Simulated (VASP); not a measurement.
Runs of VASP 6.6.1 on SnS2. The structure is that of space group P-3m1 (No. 164), or close to it. The cells are those of the table. 

```tsv
cell	gap on the mesh (eV)	pressure (GPa)	largest force (eV/Å)
a = 3.669, b = 3.669, c = 5.916 Å, angles 90.0, 90.0, 120.0°, 3 atoms	(c)	(b)	0.14
a = 3.756, b = 3.756, c = 6.057 Å, angles 90.0, 90.0, 120.0°, 3 atoms	1.21	-5.4	0.72
a = 3.546, b = 3.546, c = 5.717 Å, angles 90.0, 90.0, 120.0°, 3 atoms	1.52	9.1	0.97
a = 3.513, b = 3.513, c = 5.665 Å, angles 90.0, 90.0, 120.0°, 3 atoms	(a)	12.6	1.32
a = 3.639, b = 3.639, c = 5.868 Å, angles 90.0, 90.0, 120.0°, 3 atoms	1.39	1.1	0.09
```

Alike in all rows: task single point; level PBEsol; potentials or basis VASP PAW PBE potentials, release 64 (Sn_d, S); no spin polarisation; k mesh 6 × 6 × 4; cutoff (eV) 500; smearing gaussian 0.01 eV.

Problem. Estimate the missing entries.

Solution. (a) 1.57; (b) -0.9; (c) 1.34.

Caveats: the PAW data sets were made with another functional, which shifts forces and pressure a little; spin-orbit coupling is left out, which moves the levels of the heavy elements; this functional lacks dispersion, which binds layers or chains, so the pressure and a relaxed spacing across them are unreliable (at least some runs); the cell stands under pressure (at least some runs); the cell stands under tension (at least some runs).

A k mesh can miss the band edges, and the runs leave out spin-orbit coupling on Sn.

Run times: 5 timed runs behind this (PBEsol single point; inputs of 3 atoms) took 36 to 48 s of wall time each (median 46 s), on one MPI rank of Intel Xeon 8259CL. Launch command: `mpirun -np 1 vasp_std > vasp.out`. The hosts were shared, so the times are rough.
